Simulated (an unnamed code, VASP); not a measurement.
## One calculation of CoW3, two programs

The input INCAR:

```
SYSTEM = CoW3
  ALGO = Fast
  EDIFF = 1E-7
  ENCUT = 520
  GGA = PS
  ISIF = 2
  ISMEAR = 0
  LASPH = .True.
  LCHARG = .False.
  LREAL = .False.
  LWAVE = .False.
  NBANDS = 34
  NELM = 60
  PREC = Accurate
  SIGMA = 0.15
```

The input KPOINTS:

```
k-points
0
Gamma
  12 12 12
  0 0 0
```

POSCAR

```
CoW3
1.0
    3.8582449849      0.0000000000      0.0000000000
    0.0000000000      3.8582449849      0.0000000000
    0.0000000000      0.0000000000      3.8582449849
Co W
1 3
Direct
    0.0000000000      0.0000000000      0.0000000000
    0.0000000000      0.5000000000      0.5207348160
    0.5000000000      0.0000000000      0.5000000000
    0.5000000000      0.5000000000      0.0000000000
```

Input for the unnamed code:

```yaml
crystal:
  lattice:
    - [3.8582449849, 0.0, 0.0]
    - [0.0, 3.8582449849, 0.0]
    - [0.0, 0.0, 3.8582449849]
  atoms:
    - { symbol: Co, position: [0.0, 0.0, 0.0] }
    - { symbol: W, position: [0.0, 0.5, 0.520734816] }
    - { symbol: W, position: [0.5, 0.0, 0.5] }
    - { symbol: W, position: [0.5, 0.5, 0.0] }
basis:
  ecutwfc: 420
kpoints:
  mp_grid: { grid: [12, 12, 12] }
hamiltonian:
  xc: pbesol
scf:
  occupations: { method: gaussian, width: 0.15 }
output:
  forces: true
  stress: true
  eigenvalues: true
```

Alike in both runs: task single point; functional PBEsol; k mesh 12 × 12 × 12; occupations gaussian, width 0.15 eV; no spin polarisation.

|  | VASP | unnamed code |
| --- | --- | --- |
| version | VASP 6.6.1 | unnamed code |
| potentials or method | VASP PAW PBE potentials, release 64 (Co, W_sv) | scalar-relativistic, plane waves, PAW |
| plane-wave cutoff (eV) | 520 | 420 |
| valence electrons in the cell | 51 | 59 |

```csv
,VASP,unnamed code,unnamed code less VASP
gap on the k mesh at the Fermi level (eV),none,none,-
pressure (GPa),1.0,0.4,-0.61
"traceless stress, the component that is largest in VASP (GPa)",0.29,0.28,-0.005
rms of the force components (eV/Å),0.409,0.407,-0.0026
```

VASP's potentials were made for PBE, not for PBEsol. Atom by atom the forces differ by 0.003 eV/Å (rms over components). A gap of «none» marks a metal or a gap that the smearing closes. The functional is the same, so the differences come from potentials, cutoffs and numerics. VASP's potentials hold 51 valence electrons a cell and the unnamed code's 59, so a difference there can come from the potentials and not from the codes.

Spin-orbit coupling is off throughout.

Time and hardware:

- unnamed code: 26 s of wall time on 1 thread of an Intel Xeon 6975P-C (Granite Rapids), started by `dft run input.yaml --threads 1 --pin off --max-ram 2560MiB --backend cpu --events-out ev --progress --plain --runs-dir out`.

Each time is that of a single run on a shared host, so it is rough. A run may also have computed things that aren't shown. The unnamed code was a development build.
